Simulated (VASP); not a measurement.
Write the native input for VASP 6.6.1 that does the following.

```
Task                   : single point
Functional             : LDA
Potentials or basis    : VASP PAW LDA potentials, release 64 (Zr_sv, As)
Cutoff                 : 400 eV
k mesh                 : 2 × 2 × 2
Occupations            : gaussian, width 0.1 eV
Spin                   : no spin polarisation
Dipole correction      : no
Further INCAR settings : ALGO = Normal; EDIFF = 1e-06; NBANDS = 99
```

The structure of Zr7As16 (a cell with a defect) lies in POSCAR:

```
Zr7As16
1.0
    6.8585007500      0.0000000000      0.0000000000
    0.0000000000      9.1033210200      0.0000000000
    0.0000000000      0.0000000000      7.4403791400
Zr As
7 16
Direct
    0.2412734299      0.8375411548      0.1275933635
    0.7767175647      0.1654264413      0.3770583390
    0.7038911529      0.7113196366     -0.0365002905
    0.2667110593      0.3354030901      0.3720630290
    0.2476128620      0.8365622813      0.6199049690
    0.7730193804      0.1652814392      0.8749052807
    0.2629679672      0.3318351614      0.8733856001
    0.0862940782      0.1373082414      0.1258110618
    0.9395758978      0.8768128667      0.3776452714
    0.5676342603      0.3344953994      0.1229128224
    0.3944946714      0.6374975668      0.3715396686
    0.1043419001      0.5431816575      0.1317979879
    0.8607407384      0.4642695771      0.3739872589
    0.6369373073      0.9548745981      0.1426314412
    0.3926143771      0.0402879344      0.3806941752
    0.0904935383      0.1395958681      0.6194461214
    0.9661264526      0.9007567658      0.8646117192
    0.5651010536      0.3251334314      0.6263821927
    0.3628682260      0.6314418647      0.8687123167
    0.1048229090      0.5423225204      0.6090524306
    0.8727856449      0.4576906594      0.8651661265
    0.6464112437      0.9369845336      0.6257205328
    0.4033716844      0.0373468099      0.8767468535
```

These files were run (other wordings do the same):

INCAR

```
PREC     = Accurate       # precision mode
ENCUT    = 400            # plane-wave cutoff, eV
EDIFF    = 1E-6           # SCF threshold, eV
ISMEAR   = 0              # smearing method
SIGMA    = 0.1            # smearing width, eV
LREAL    = False          # projectors in reciprocal space
LASPH    = True           # aspherical terms in the spheres
NELM     = 120            # most SCF steps
ALGO     = Normal         # electronic algorithm
ISIF     = 2              # what is computed and relaxed
LWAVE    = False          # write WAVECAR
LCHARG   = True           # write CHGCAR
GGA      = CA             # functional
LELF     = True           # ELF
LVHAR    = True         
NBANDS   = 99             # bands
GGA_COMPAT= False
```

KPOINTS

```
regular mesh
0
Gamma
  2 2 2
```

Potentials or basis: VASP PAW LDA potentials, release 64 (Zr_sv, As).

Command:

```sh
$ cat potpaw_LDA.64/Zr_sv/POTCAR potpaw_LDA.64/As/POTCAR > POTCAR
$ mpirun -np 1 vasp_std > vasp.out
```

Results of the run:

* Pressure: -4.0 GPa
* Largest force: 1.170 eV/Å
* Band gap on the k mesh: zero (bands 82 and 83 overlap by 0.43 eV)

Caveat: the k points lie up to 0.46 Å⁻¹ apart.

It took 7.2 min on 1 thread of Oxide Virtual Turin-like Processor, on a shared host, peak memory 0.35 GiB.
